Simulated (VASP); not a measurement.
# ScAl: single point with LDA

Crystal: ScAl.

```
CELL_PARAMETERS angstrom
3.37035 0.00000 0.00000
0.00000 3.37035 0.00000
0.00000 0.00000 13.48140
ATOMIC_POSITIONS crystal
Sc 0.51060 0.50626 0.12439
Sc 0.52527 0.49959 0.37241
Sc 0.48834 0.51877 0.62038
Sc 0.50072 0.49955 0.87282
Al 0.98974 0.00527 0.00020
Al 0.99801 0.99668 0.25572
Al 0.99751 0.99891 0.50152
Al 0.00231 0.99715 0.74986
```

- Program: VASP 6.6.1
- Task: single point
- Functional: LDA
- Potentials or basis: VASP PAW LDA potentials, release 64 (Sc_sv, Al)
- Cutoff: 500 eV
- k mesh: 5 × 5 × 2
- Occupations: fermi-dirac, width 0.01 eV
- Spin: no spin polarisation
- Dipole correction: no
- Further INCAR settings: ALGO = Normal; EDIFF = 1e-06; NBANDS = 38

The pressure is -4.1 GPa, the largest force is 0.629 eV/Å and the band gap on the k mesh is zero (bands 28 and 29 overlap by 0.18 eV).

Forces in eV/Å, atoms in the order of the input:
```
Sc  -0.256 -0.058  0.164
Sc  -0.470 -0.032  0.417
Sc   0.196 -0.334  0.371
Sc  -0.043  0.021  0.102
Al   0.256 -0.043 -0.078
Al   0.318  0.102 -0.486
Al   0.109  0.174 -0.313
Al  -0.110  0.170 -0.177
```

Stress tensor (GPa, compression positive):
```
-3.77 -0.06 -0.11
-0.06 -3.73 -0.09
-0.11 -0.09 -4.79
```

Levels at points of the mesh, in eV from the Fermi level:
| k point | band 25 | band 26 | band 27 | band 28 | band 29 | band 30 | band 31 | band 32 |
| --- | --- | --- | --- | --- | --- | --- | --- | --- |
| (0.00, 0.00, 0.00) | -0.72 | -0.34 | -0.32 | 0.18 | 0.70 | 0.70 | 1.33 | 1.33 |
| (0.00, 0.00, 0.50) | -0.64 | -0.60 | 0.00 | 0.02 | 0.84 | 0.85 | 0.88 | 0.89 |

It took 2.4 min on 1 thread of AMD EPYC 7R43 64-Core Processor (Zen 3), with other jobs on the host, peak memory 0.24 GiB.

Caveat: the k points lie up to 0.37 Å⁻¹ apart.
